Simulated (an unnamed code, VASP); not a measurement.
**Two plane-wave programs on AlO6**

Contents of INCAR:

```
ALGO = Normal
EDIFF = 1E-7
EDIFFG = -0.08
ENCUT = 600
GGA = PE
IBRION = 2
ISIF = 3
ISMEAR = 0
LASPH = T
LCHARG = F
LREAL = F
LWAVE = F
NELM = 100
NSW = 36
PREC = Accurate
SIGMA = 0.2
```

Contents of KPOINTS:

```
k-points
0
Gamma
  4 4 4
```

The input POSCAR:

```
AlO6
1.0
    2.4000000000      1.3856406500      3.4233333300
   -2.4000000000      1.3856406500      3.4233333300
    0.0000000000     -2.7712812900      3.4233333300
Al O
1 6
Direct
    0.0000000000      0.0000000000      0.0000000000
    0.0814000000      0.5243000000      0.0814000000
    0.9186000000      0.4757000000      0.9186000000
    0.5243000000      0.0814000000      0.0814000000
    0.4757000000      0.9186000000      0.9186000000
    0.0814000000      0.0814000000      0.5243000000
    0.9186000000      0.9186000000      0.4757000000
```

Input for the unnamed code:

```yaml
crystal:
  lattice:
    - [2.4, 1.38564065, 3.42333333]
    - [-2.4, 1.38564065, 3.42333333]
    - [0.0, -2.77128129, 3.42333333]
  atoms:
    - { symbol: Al, position: [0.0, 0.0, 0.0] }
    - { symbol: O, position: [0.0814, 0.5243, 0.0814] }
    - { symbol: O, position: [0.9186, 0.4757, 0.9186] }
    - { symbol: O, position: [0.5243, 0.0814, 0.0814] }
    - { symbol: O, position: [0.4757, 0.9186, 0.9186] }
    - { symbol: O, position: [0.0814, 0.0814, 0.5243] }
    - { symbol: O, position: [0.9186, 0.9186, 0.4757] }
basis:
  ecutwfc: 420
kpoints:
  mp_grid: { grid: [4, 4, 4] }
hamiltonian:
  xc: pbe
scf:
  occupations: { method: gaussian, width: 0.2 }
  lower_state_search: "off"
output:
  forces: true
  stress: true
  eigenvalues: true
relax:
  adjacent_minimum: "off"
  f_tol: 0.08
  max_steps: 16
  cell: { stress_tol: 0.8 }
```

Alike in both runs: task relaxation of cell and atoms; functional PBE; k mesh 4 × 4 × 4; occupations gaussian, width 0.2 eV; no spin polarisation.

|  | VASP | unnamed code |
| --- | --- | --- |
| version | VASP 6.6.1 | unnamed code |
| potentials or method | VASP PAW PBE potentials, release 64 (Al, O), cutoff 600 eV | scalar-relativistic, plane waves, PAW |
| valence electrons in the cell | 39 | 39 |

```tsv
	VASP	unnamed code	unnamed code less VASP
gap on the k mesh at the Fermi level, each at its own relaxed structure (eV)	none	none	-
relaxed volume (Å³/atom)	12.19	12.05	-0.139
relaxed cell length with the largest relative difference (Å)	4.620	4.615	-0.0052
```

A gap of «none» marks a metal or a gap that the smearing closes.

The k mesh is coarse, so the values compare programs but aren't converged. Noted on VASP's run: the volume moved by over 15 %.

Cost of the runs:

|  | unnamed code | VASP |
| --- | --- | --- |
| wall time | 19 s | not given |
| run on | 1 thread | 1 core |
| processor | Intel Xeon Platinum 8488C (Sapphire Rapids) | Intel Xeon Platinum 8488C (Sapphire Rapids) |
| launch command | `dft run input.yaml --threads 1 --pin off --max-ram 2560MiB --backend cpu --events-out ev --progress --plain --runs-dir out` | `mpirun -np 1 vasp_std > vasp.out` |

Each run was timed once on a shared host, so it is rough. The unnamed code's time covers its whole relaxation, of 10 steps. The unnamed code was a development build.
